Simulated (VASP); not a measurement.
Set up this calculation in VASP 6.6.1, as the native input.

```yaml
Task: single point
Functional: r2SCAN
Dispersion: rVV10
Potentials_or_basis: VASP PAW PBE potentials, release 64 (W_sv)
Cutoff: 550 eV
k_mesh: 18 × 18 × 18
Occupations: gaussian, width 0.1 eV
Spin: no spin polarisation
Dipole_correction: no
Further_INCAR_settings: ALGO = Normal; EDIFF = 1e-06; NBANDS = 13
```

Crystal: W.

```
W
1.0
    -1.58032    1.58032    1.58032
     1.58032   -1.58032    1.58032
     1.58032    1.58032   -1.58032
W
1
Direct
  0.00000 0.00000 0.00000
```

The input as run:

POSCAR

```
W
1.0
   -1.5803220128      1.5803220128      1.5803220128
    1.5803220128     -1.5803220128      1.5803220128
    1.5803220128      1.5803220128     -1.5803220128
W
1
Direct
    0.0000000000      0.0000000000      0.0000000000
```

INCAR.step1

```
PREC = Accurate
ENCUT = 550
ISMEAR = 0
SIGMA = 0.1
LREAL = F
LASPH = T
NELM = 120
NBANDS = 13
GGA = PE
ALGO = Normal
EDIFF = 1E-5
LWAVE = T
LCHARG = F
GGA_COMPAT = F
```

INCAR.step2

```
PREC = Accurate
ENCUT = 550
EDIFF = 1E-6
ISMEAR = 0
SIGMA = 0.1
LREAL = F
LASPH = T
NELM = 120
ALGO = Normal
ISIF = 2
LWAVE = F
LCHARG = F
METAGGA = R2SCAN
LMIXTAU = T
LUSE_VDW = T
IVDW_NL = 2
BPARAM = 11.95
CPARAM = 0.0093
NBANDS = 13
ISTART = 1
GGA_COMPAT = F
```

KPOINTS

```
regular mesh
0
Gamma
  18 18 18
```

Potentials or basis: VASP PAW PBE potentials, release 64 (W_sv).

Launch:

```console
$ cat potpaw_PBE.64/W_sv/POTCAR > POTCAR
$ cp INCAR.step1 INCAR
$ mpirun -np 1 vasp_std > vasp.out
$ cp INCAR.step2 INCAR
$ mpirun -np 1 vasp_std > vasp.out
```

Results of the run:

The pressure is 2.1 GPa. The band gap on the k mesh is zero (bands 7 and 8 overlap by 6.67 eV).

Caveat: the PAW data sets were made with another functional, which shifts forces and pressure a little; spin-orbit coupling is left out, which moves the levels of the heavy elements.

Run time: 100 s on 1 thread of Intel Xeon 8481C, on a shared host, peak memory 0.25 GiB.
